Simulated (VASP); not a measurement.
# SiGe (P6_3mc) in VASP: notebook

SiGe is run at these levels: PBEsol; tasks: single point.

All numbers are computed with VASP 6.6.1; they aren't measurements. Logs are shortened: lines on timing, memory, paths and dates and some standing lists are left out, and cuts for length are marked.

### Step 1. The cell of the first run

It takes space group P6_3mc (No. 186, hexagonal). Conventional cell: a = 3.745 Å, b = 3.745 Å, c = 5.928 Å, α = 90.00°, β = 90.00°, γ = 120.00°. Within 2.9 Å of Si (site symmetry 3m) lie 4 Ge at 2.22 to 2.29 Å. Ge (site symmetry 3m) has 4 Si at 2.22 to 2.29 Å within 2.9 Å.

### Step 2. Single point, PBEsol

The input, INCAR:

```
SYSTEM = SiGe
ALGO     = Normal         ! electronic algorithm
EDIFF    = 1E-6           ! SCF threshold, eV
ENCUT    = 500            ! plane-wave cutoff, eV
GGA      = PS             ! functional
GGA_COMPAT= .FALSE.      
ISIF     = 2              ! what is computed and relaxed
ISMEAR   = 1              ! smearing method
LASPH    = .TRUE.         ! aspherical terms in the spheres
LCHARG   = .TRUE.         ! write CHGCAR
LELF     = .TRUE.         ! ELF
LREAL    = .FALSE.        ! projectors in reciprocal space
LVHAR    = .TRUE.       
LWAVE    = .FALSE.        ! write WAVECAR
NBANDS   = 26             ! bands
NELM     = 120            ! most SCF steps
PREC     = Accurate       ! precision mode
SIGMA    = 0.03           ! smearing width, eV
```

The input, KPOINTS:

```
k-points
0
G
  12 12 6
  0 0 0
```

The input, POSCAR:

```
SiGe
1.0
    3.7445730159      0.0000000000      0.0000000000
   -1.8722865080      3.2428953581      0.0000000000
    0.0000000000      0.0000000000      5.9279213651
Si Ge
2 2
Direct
    0.6666666667      0.3333333333      0.8745463420
    0.3333333333      0.6666666667      0.3745463420
    0.6666666667      0.3333333333      0.5004526580
    0.3333333333      0.6666666667      0.0004526580
```

Potentials or basis: VASP PAW PBE potentials, release 64 (Si, Ge_d).

Started as:

```
cat potpaw_PBE.64/Si/POTCAR potpaw_PBE.64/Ge_d/POTCAR > POTCAR
mpirun -np 1 vasp_std > vasp.out
```

OUTCAR:

```text
SYSTEM = SiGe
   EDIFF = 1E-6
   ENCUT = 500
   GGA = PS
   ISIF = 2
   ISMEAR = 1
   LASPH = .TRUE.
   LREAL = .FALSE.
   NELM = 120
   PREC = Accurate

 ion  position               nearest neighbor table
   1  0.667  0.333  0.875-   3 2.22   4 2.29   4 2.29   4 2.29
   2  0.333  0.667  0.375-   4 2.22   3 2.29   3 2.29   3 2.29
   3  0.667  0.333  0.500-   1 2.22   2 2.29   2 2.29   2 2.29
   4  0.333  0.667  0.000-   2 2.22   1 2.29   1 2.29   1 2.29

  LATTYP: Found a hexagonal cell.
 ALAT       =     3.7445730159
 C/A-ratio  =     1.5830700429

  Lattice vectors:

 A1 = (   3.7445730159,   0.0000000000,   0.0000000000)
 A2 = (  -1.8722865080,   3.2428953581,   0.0000000000)
 A3 = (   0.0000000000,   0.0000000000,   5.9279213651)

Analysis of symmetry for initial positions (statically):
=====================================================================
 Subroutine PRICEL returns:
 Original cell was already a primitive cell.

 Routine SETGRP: Setting up the symmetry group for a
 hexagonal supercell.

 Subroutine GETGRP returns: Found 12 space group operations
 (whereof  6 operations were pure point group operations)
 out of a pool of 24 trial point group operations.

The static configuration has the point symmetry C_3v.
 The point group associated with its full space group is C_6v.

Analysis of symmetry for dynamics (positions and initial velocities):
=====================================================================
 Subroutine PRICEL returns:
 Original cell was already a primitive cell.

 Routine SETGRP: Setting up the symmetry group for a
 hexagonal supercell.

 Subroutine GETGRP returns: Found 12 space group operations
 (whereof  6 operations were pure point group operations)
 out of a pool of 24 trial point group operations.

The dynamic configuration has the point symmetry C_3v.
 The point group associated with its full space group is C_6v.

 Subroutine INISYM returns: Found 12 space group operations
 (whereof  6 operations are pure point group operations),
 and found     1 'primitive' translations

----------------------------------------------------------------------------------------

                                     Primitive cell

[... 90 lines left out ...]
   LSORBIT =      F    spin-orbit coupling
   LASPH  =      T    aspherical Exc in radial PAW
   ENCUT  =  500.0 eV  36.75 Ry    6.06 a.u.   6.83  6.83 10.81*2*pi/ulx,y,z
   NELM   =    120;   NELMIN=  2; NELMDL= -5     # of ELM steps
   EDIFF  = 0.1E-05   stopping-criterion for ELM
   LREAL  =      F    real-space projection
   EDIFFG = 0.1E-04   stopping-criterion for IOM
   NSW    =      0    number of steps for IOM
   IBRION =     -1    ionic relax: 0-MD 1-quasi-New 2-CG
   NFREE  =      0    steps in history (QN), initial steepest desc. (CG)
   ISIF   =      2    stress and relaxation
   ISYM   =      2    0-nonsym 1-usesym 2-fastsym
   POTIM  = 0.5000    time-step for ionic-motion
   TEBEG  =    0.0;   TEEND  =   0.0 temperature during run
   PSTRESS=    0.0 pullay stress
   NELECT =      36.0000    total number of electrons
   NUPDOWN=      -1.0000    fix difference up-down
   EMIN   =  10.00;   EMAX   =-10.00  energy-range for DOS
   EFERMI =   0.00;   METHOD = LEGACY
   ISMEAR =     1;   SIGMA  =   0.03  broadening in eV -4-tet -1-fermi 0-gaus
   EFERMI_NEDOS =   21; number of points for ismear=-14 and -15
   IALGO  =     38    algorithm
   IMIX   =      4    mixing-type and parameters
     AMIX     =   0.40;   BMIX     =  1.00
     AMIX_MAG =   1.60;   BMIX_MAG =  1.00
  volume/ion in A,a.u.               =      18.00       121.44
  Fermi-wavevector in a.u.,A,eV,Ry     =   1.299461  2.455624 22.974768  1.688598
  Thomas-Fermi vector in A             =   2.430723
   LORBIT       =      0    0 simple, 1 ext, 2 COOP (PROOUT), +10 PAW based schemes
   GGA     = PS    functional components
   LHFCALC =     F    Hartree Fock is set to
   AEXX    =    0.0000 exact exchange contribution
   IVDW    =     0    specifies the selected vdW correction
   LEPSILON=     F    determine dielectric tensor
   LRPA    =     F    only Hartree local field effects (RPA)
 non-spin polarized calculation
 Methfessel and Paxton  Order N= 1 SIGMA  =   0.03
  energy-cutoff  :      500.00
  volume of cell :       71.98
 maximum number of plane-waves:      1848
 NGX is ok and might be reduce to    28

 number of electron      35.9999990 magnetization

 Free energy of the ion-electron system (eV)
  ---------------------------------------------------
  ext. energy  EPLUGINS =         0.00000000
  ---------------------------------------------------
  free energy    TOTEN  =       -20.49641138 eV

  energy without entropy =      -20.49639246  energy(sigma->0) =      -20.49640508

 E-fermi :   7.2415     XC(G=0): -10.6110

 val. band max:        7.2287450169   @ k =   0.0833  -0.0000   0.0000
 cond. band min:       7.3111843953   @ k =   0.4167  -0.0000   0.0000
 fundamental gap:      0.0824393784
 Fermi energy:         7.2415083194

 k-point     1 :       0.0000    0.0000    0.0000
  band No.  band energies     occupation
      1     -17.3704      2.00000
      2     -17.3681      2.00000
      3     -17.3544      2.00000
      4     -17.3544      2.00000
      5     -17.3485      2.00000
      6     -17.3485      2.00000
[... 685 lines left out ...]
     25      14.9211      0.00000
     26      14.9446      0.00000

 [... further k-points ...]

------------------------ aborting loop because EDIFF is reached ----------------------------------------

  FORCE on cell =-STRESS in cart. coord.  units (eV):
  Direction    XX          YY          ZZ          XY          YZ          ZX
  --------------------------------------------------------------------------------------
  -------------------------------------------------------------------------------------
  Total        6.5384238      6.5384238     13.2781342     -0.0000000     -0.0000000      0.0000000
  in kB      145.5278053    145.5278053    295.5357087     -0.0000000     -0.0000000      0.0000000
  external PRESSURE =     195.5304397 kB  Pullay stress =       0.0000000 kB

 VOLUME and BASIS-vectors are now :
 -----------------------------------------------------------------------------
  energy-cutoff  :      500.00
  volume of cell :       71.98
      direct lattice vectors                 reciprocal lattice vectors
     3.744573016  0.000000000  0.000000000     0.267053145  0.154183205  0.000000000
    -1.872286508  3.242895358  0.000000000     0.000000000  0.308366410  0.000000000
     0.000000000  0.000000000  5.927921365     0.000000000  0.000000000  0.168693196

 POSITION                                       TOTAL-FORCE (eV/Angst)
 -----------------------------------------------------------------------------------
      1.87229      1.08097      5.18424        -0.000000      0.000000      0.796301
     -0.00000      2.16193      2.22028        -0.000000      0.000000      0.796301
      1.87229      1.08097      2.96664        -0.000000      0.000000     -0.796301
     -0.00000      2.16193      0.00268         0.000000     -0.000000     -0.796301
 -----------------------------------------------------------------------------------
    total drift:                                0.000000      0.000000      0.000154

  FREE ENERGIE OF THE ION-ELECTRON SYSTEM (eV)
  ---------------------------------------------------
  free  energy   TOTEN  =       -20.4964113818 eV

  energy  without entropy=      -20.4963924632  energy(sigma->0) =      -20.49640508
```

stdout:

```text
POSCAR found type information on POSCAR SiGe
 POSCAR found :  2 types and       4 ions
 scaLAPACK will be used
 -----------------------------------------------------------------------------
|                                                                             |
|                                                                             |
|     You enforced a specific xc type in the INCAR file but a different       |
|     I HOPE YOU KNOW WHAT YOU ARE DOING!                                     |
|                                                                             |
 -----------------------------------------------------------------------------

 LDA part: xc-table for (Slater+PW92), standard interpolation
 POSCAR, INCAR and KPOINTS ok, starting setup
 FFT: planning ... GRIDC
 FFT: planning ... GRID_SOFT
 FFT: planning ... GRID
 WAVECAR not read
 entering main loop
```

It took 93 s on 1 thread of Intel Xeon 8481C, shared host; peak memory 0.25 GiB.

Results:

- Free energy: -20.4964 eV
- Pressure: 19.6 GPa
- Largest force: 0.796 eV/Å
- Band gap on the k mesh: zero (bands 18 and 19 overlap by 0.20 eV)

Forces in eV/Å, atoms in the order of the input:
```
Si   0.000  0.000  0.796
Si   0.000  0.000  0.796
Ge   0.000  0.000 -0.796
Ge   0.000  0.000 -0.796
```

Caveat: the stress differs along the axes, from 15 to 30 GPa; semilocal functionals underestimate gaps, and a narrow one can read as zero; the PAW data sets were made with another functional, which shifts forces and pressure a little.

### Step 3. Single point, PBEsol

This run uses another cell than the first one, of 19.40 Å³/atom.

The input, INCAR:

```
ALGO = Normal ; EDIFF = 1E-6
ENCUT = 500 ; GGA = PS
GGA_COMPAT = False ; ISIF = 2
ISMEAR = 0 ; LASPH = True
LCHARG = False ; LREAL = False
LWAVE = False ; NBANDS = 26
NELM = 120 ; PREC = Accurate
SIGMA = 0.03
```

The input, KPOINTS:

```
k-points
0
Gamma
  12 12 6
```

The input, POSCAR:

```
SiGe
1.0
    3.5885491402      0.0000000000      0.0000000000
   -1.7942745701      3.1077747182      0.0000000000
    0.0000000000      0.0000000000      6.9588642111
Si Ge
2 2
Direct
    0.6666666667      0.3333333333      0.8745463420
    0.3333333333      0.6666666667      0.3745463420
    0.6666666667      0.3333333333      0.5004526580
    0.3333333333      0.6666666667      0.0004526580
```

Potentials or basis: VASP PAW PBE potentials, release 64 (Si, Ge_d).

Started as:

```
cat potpaw_PBE.64/Si/POTCAR potpaw_PBE.64/Ge_d/POTCAR > POTCAR
mpirun -np 1 vasp_std > vasp.out
```

OUTCAR:

```text
EDIFF = 1E-6
   ENCUT = 500
   GGA = PS
   ISIF = 2
   ISMEAR = 0
   LASPH = True
   LREAL = False
   NELM = 120
   PREC = Accurate

 ion  position               nearest neighbor table
   1  0.667  0.333  0.875-   4 2.25   4 2.25   4 2.25   3 2.60
   2  0.333  0.667  0.375-   3 2.25   3 2.25   3 2.25   4 2.60
   3  0.667  0.333  0.500-   2 2.25   2 2.25   2 2.25   1 2.60
   4  0.333  0.667  0.000-   1 2.25   1 2.25   1 2.25   2 2.60

  LATTYP: Found a hexagonal cell.
 ALAT       =     3.5885491402
 C/A-ratio  =     1.9391859883

  Lattice vectors:

 A1 = (   3.5885491402,   0.0000000000,   0.0000000000)
 A2 = (  -1.7942745701,   3.1077747182,   0.0000000000)
 A3 = (   0.0000000000,   0.0000000000,   6.9588642111)

Analysis of symmetry for initial positions (statically):
=====================================================================
 Subroutine PRICEL returns:
 Original cell was already a primitive cell.

 Routine SETGRP: Setting up the symmetry group for a
 hexagonal supercell.

 Subroutine GETGRP returns: Found 12 space group operations
[... 169 lines left out ...]

  energy without entropy =      -20.13444721  energy(sigma->0) =      -20.13464666

 E-fermi :   6.3958     XC(G=0): -10.2801

 val. band max:        6.3945746089   @ k =   0.0833   0.0000   0.1667
 cond. band min:       6.4084909124   @ k =   0.5000   0.0000   0.3333
 fundamental gap:      0.0139163035
 Fermi energy:         6.3957628751

 k-point     1 :       0.0000    0.0000    0.0000
  band No.  band energies     occupation
      1     -18.1508      2.00000
      2     -18.1508      2.00000
      3     -18.1484      2.00000
      4     -18.1484      2.00000
      5     -18.1477      2.00000
      6     -18.1453      2.00000
[... 685 lines left out ...]
     25      13.5575      0.00000
     26      14.5255      0.00000

 [... further k-points ...]

------------------------ aborting loop because EDIFF is reached ----------------------------------------

  FORCE on cell =-STRESS in cart. coord.  units (eV):
  Direction    XX          YY          ZZ          XY          YZ          ZX
  --------------------------------------------------------------------------------------
  -------------------------------------------------------------------------------------
  Total       11.1033041     11.1033041     -4.3195760      0.0000000      0.0000000      0.0000000
  in kB      229.2218581    229.2218581    -89.1753682      0.0000000      0.0000000      0.0000000
  external PRESSURE =     123.0894494 kB  Pullay stress =       0.0000000 kB

 VOLUME and BASIS-vectors are now :
 -----------------------------------------------------------------------------
  energy-cutoff  :      500.00
  volume of cell :       77.61
      direct lattice vectors                 reciprocal lattice vectors
     3.588549140  0.000000000  0.000000000     0.278664151  0.160886823  0.000000000
    -1.794274570  3.107774718  0.000000000     0.000000000  0.321773645  0.000000000
     0.000000000  0.000000000  6.958864211     0.000000000  0.000000000  0.143701611

 POSITION                                       TOTAL-FORCE (eV/Angst)
 -----------------------------------------------------------------------------------
      1.79427      1.03592      6.08585        -0.000000      0.000000     -1.570942
     -0.00000      2.07185      2.60642         0.000000      0.000000     -1.570942
      1.79427      1.03592      3.48258        -0.000000      0.000000      1.570942
     -0.00000      2.07185      0.00315         0.000000      0.000000      1.570942
 -----------------------------------------------------------------------------------
    total drift:                                0.000000      0.000000      0.000632

  FREE ENERGIE OF THE ION-ELECTRON SYSTEM (eV)
  ---------------------------------------------------
  free  energy   TOTEN  =       -20.1348461085 eV

  energy  without entropy=      -20.1344472115  energy(sigma->0) =      -20.13464666
```

OSZICAR:

```text
N       E                     dE             d eps       ncg     rms          rms(c)
DAV:   1     0.263722039394E+03    0.26372E+03   -0.17233E+04  4622   0.304E+03
DAV:   2     0.217815961821E+02   -0.24194E+03   -0.23309E+03  3984   0.632E+02
DAV:   3    -0.191405304140E+02   -0.40922E+02   -0.40463E+02  4694   0.153E+02
DAV:   4    -0.207407880072E+02   -0.16003E+01   -0.15974E+01  4734   0.336E+01
DAV:   5    -0.207740602566E+02   -0.33272E-01   -0.33260E-01  4792   0.547E+00    0.685E+00
DAV:   6    -0.203063216337E+02    0.46774E+00   -0.26497E-01  4882   0.313E+00    0.394E+00
DAV:   7    -0.201333563799E+02    0.17297E+00   -0.46254E-01  5102   0.402E+00    0.416E-01
DAV:   8    -0.201352712394E+02   -0.19149E-02   -0.72489E-02  4370   0.187E+00    0.297E-01
DAV:   9    -0.201347943788E+02    0.47686E-03   -0.42415E-03  4920   0.557E-01    0.161E-01
DAV:  10    -0.201348661679E+02   -0.71789E-04   -0.82492E-04  4644   0.244E-01    0.722E-02
DAV:  11    -0.201348459485E+02    0.20219E-04   -0.80096E-05  4724   0.754E-02    0.146E-02
DAV:  12    -0.201348461085E+02   -0.16001E-06   -0.60523E-06  4098   0.184E-02
   1 F= -.20134846E+02 E0= -.20134647E+02  d E =-.398897E-03
```

stdout:

```text
POSCAR found type information on POSCAR SiGe
 POSCAR found :  2 types and       4 ions
 scaLAPACK will be used
 -----------------------------------------------------------------------------
|                                                                             |
|                                                                             |
|     You enforced a specific xc type in the INCAR file but a different       |
|     I HOPE YOU KNOW WHAT YOU ARE DOING!                                     |
|                                                                             |
 -----------------------------------------------------------------------------

 LDA part: xc-table for (Slater+PW92), standard interpolation
 POSCAR, INCAR and KPOINTS ok, starting setup
 FFT: planning ... GRIDC
 FFT: planning ... GRID_SOFT
 FFT: planning ... GRID
 WAVECAR not read
 entering main loop
```

Wall time 2.7 min (1 thread of Intel Xeon 8481C, shared host); peak memory 0.26 GiB.

Results:

```
Free energy            : -20.1348 eV
Pressure               : 12.3 GPa
Largest force          : 1.571 eV/Å
Band gap on the k mesh : zero (bands 18 and 19 overlap by 0.48 eV)
```

Forces in eV/Å, atoms in the order of the input:
```
Si   0.000  0.000 -1.571
Si   0.000  0.000 -1.571
Ge   0.000  0.000  1.571
Ge   0.000  0.000  1.571
```

Stress tensor (GPa, compression positive):
```
22.92  0.00  0.00
 0.00 22.92  0.00
 0.00  0.00 -8.92
```

Caveat: the stress differs along the axes, from -9 to 23 GPa; semilocal functionals underestimate gaps, and a narrow one can read as zero; the PAW data sets were made with another functional, which shifts forces and pressure a little.

[end of part 1 of 2]

The gap in the log of VASP goes by the Fermi energy; the results here count the filled bands.